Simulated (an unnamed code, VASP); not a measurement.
## Mn2Te3S: VASP beside the unnamed code

Contents of INCAR:

```
PREC     = Accurate       # precision mode
ENCUT    = 600            # plane-wave cutoff, eV
EDIFF    = 1E-6           # SCF threshold, eV
ISMEAR   = 0              # smearing method
SIGMA    = 0.15           # smearing width, eV
LREAL    = False          # projectors in reciprocal space
LASPH    = True           # aspherical terms in the spheres
NELM     = 150            # most SCF steps
ALGO     = Normal         # electronic algorithm
ISIF     = 3              # what is computed and relaxed
LWAVE    = False          # write WAVECAR
LCHARG   = False          # write CHGCAR
ISPIN    = 2              # spin polarisation
MAGMOM   = 4 4 0 0 0 0    # initial moments
LORBIT   = 11             # projections on sites
LMAXMIX  = 4              # l up to which the mixer works
GGA      = PE             # functional
IBRION   = 2              # ionic algorithm
NSW      = 36             # ionic steps
EDIFFG   = -0.08          # ionic threshold
```

File KPOINTS:

```
Automatic mesh
0
Gamma
  3 3 2
```

The input POSCAR:

```
Mn2Te3S
1.0
    4.6531070300      0.0000000000      0.0000000000
   -2.3265535200      4.0297088900      0.0000000000
    0.0000000000      0.0000000000      9.6943123500
Mn Te S
2 3 1
Direct
    0.3333333300      0.6666666700      0.0000000000
    0.6666666700      0.3333333300      0.0000000000
    0.0000000000      0.0000000000      0.2229179800
    0.0000000000      0.0000000000      0.7770820200
    0.0000000000      0.0000000000      0.5000000000
    0.0000000000      0.0000000000      0.0000000000
```

Input for the unnamed code:

```yaml
crystal:
  lattice:
    - [4.65310703, 0.0, 0.0]
    - [-2.32655352, 4.02970889, 0.0]
    - [0.0, 0.0, 9.69431235]
  atoms:
    - { symbol: Mn, position: [0.33333333, 0.66666667, 0.0], spin: 4.0 }
    - { symbol: Mn, position: [0.66666667, 0.33333333, 0.0], spin: 4.0 }
    - { symbol: Te, position: [0.0, 0.0, 0.22291798] }
    - { symbol: Te, position: [0.0, 0.0, 0.77708202] }
    - { symbol: Te, position: [0.0, 0.0, 0.5] }
    - { symbol: S, position: [0.0, 0.0, 0.0] }
basis:
  ecutwfc: 420
kpoints:
  mp_grid: { grid: [3, 3, 2] }
hamiltonian:
  xc: pbe
scf:
  occupations: { method: gaussian, width: 0.15 }
  lower_state_search: "off"
output:
  forces: true
  stress: true
  eigenvalues: true
  populations: true
magnetization:
  spin_polarized: true
relax:
  adjacent_minimum: "off"
  f_tol: 0.08
  max_steps: 16
  cell: { stress_tol: 0.8 }
```

Alike in both runs: task relaxation of cell and atoms; functional PBE; k mesh 3 × 3 × 2; occupations gaussian, width 0.15 eV; collinear spin.

|  | VASP | unnamed code |
| --- | --- | --- |
| version | VASP 6.6.1 | unnamed code |
| potentials or method | VASP PAW PBE potentials, release 64 (Mn_pv, Te, S) | scalar-relativistic, plane waves, PAW |
| plane-wave cutoff (eV) | 600 | 420 |
| valence electrons in the cell | 50 | 84 |

```tsv
	VASP	unnamed code	unnamed code less VASP
gap on the k mesh at the Fermi level, each at its own relaxed structure (eV)	none	none	-
net moment per atom (μB)	0.23	1.13	+0.898
size of the moment on the site where the two differ most (μB)	0.63	2.74	+2.108
relaxed volume (Å³/atom)	28.02	28.06	+0.045
relaxed length of the cell vector where the two differ most in proportion (Å)	13.435	11.429	-2.0057
```

The net moments are unlike, so the other rows may belong to different states. Site moments also hang on the region over which each program counts them. A gap of «none» marks a metal or a gap that the smearing closes. VASP's potentials hold 50 valence electrons a cell and the unnamed code's 84, so a difference there can come from the potentials and not from the codes.

The k mesh is coarse, so the values compare programs but aren't converged. Spin-orbit coupling is off throughout.

Cost of the runs:

|  | VASP | unnamed code |
| --- | --- | --- |
| wall time | not given | 44 s |
| run on | 1 core | 1 thread |
| processor | Intel Xeon 6975P-C (Granite Rapids) | Intel Xeon 6975P-C (Granite Rapids) |
| launch command | `mpirun -np 1 vasp_std > vasp.out` | `dft run input.yaml --threads 1 --pin off --max-ram 2560MiB --backend cpu --events-out ev --progress --plain --runs-dir out` |

Each time is that of a single run on a host shared with other jobs, which can slow it. The unnamed code's time covers its whole relaxation, of 7 steps. The unnamed code was a development build.
